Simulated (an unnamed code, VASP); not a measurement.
# Two plane-wave programs on Zn4O

```
Zn O
1.0
     0.00000    4.19826    4.19826
     4.19826    0.00000    4.19826
     4.19826    4.19826    0.00000
Zn O
8 2
Direct
  0.38388 0.38388 0.38388
  0.38388 0.38388 0.84836
  0.38388 0.84836 0.38388
  0.84836 0.38388 0.38388
  0.86612 0.86612 0.40164
  0.86612 0.86612 0.86612
  0.86612 0.40164 0.86612
  0.40164 0.86612 0.86612
  0.00000 0.00000 0.00000
  0.25000 0.25000 0.25000
```

Alike in both runs: task single point; functional PBE; k mesh 4 × 4 × 4; occupations gaussian, width 0.1 eV; no spin polarisation.

```csv
,VASP,unnamed code
version,VASP 6.6.1,unnamed code
potentials or method,"VASP PAW PBE potentials, release 64 (Zn, O)","scalar-relativistic, plane waves, PAW"
plane-wave cutoff (eV),520,420
valence electrons in the cell,108,108
```

```tsv
	VASP	unnamed code	unnamed code less VASP
gap on the k mesh at the Fermi level (eV)	none	none	-
pressure (GPa)	3.2	2.7	-0.54
rms of the force components (eV/Å)	0.519	0.482	-0.0369
```

Atom by atom the forces differ by 0.037 eV/Å (rms over components). A gap of «none» marks a metal or a gap that the smearing closes. With one functional, cell and mesh, what is left measures potentials, basis and numerics.

Run times:

|  | VASP | unnamed code |
| --- | --- | --- |
| wall time | not given | 13 s |
| run on | 1 core | 1 thread |
| processor | Intel Xeon 8259CL | Intel Xeon at 2.5 GHz (Skylake/Cascade Lake) |
| launch command | `mpirun -np 1 vasp_std > vasp.out` | `dft run input.yaml --threads 1 --pin off --max-ram 2560MiB --backend cpu --events-out ev --progress --plain --runs-dir out` |

Each run was timed once on a host shared with other jobs, which can slow it. A time includes anything else that the run computed. The unnamed code was a development build. These times show the scale of the cost.
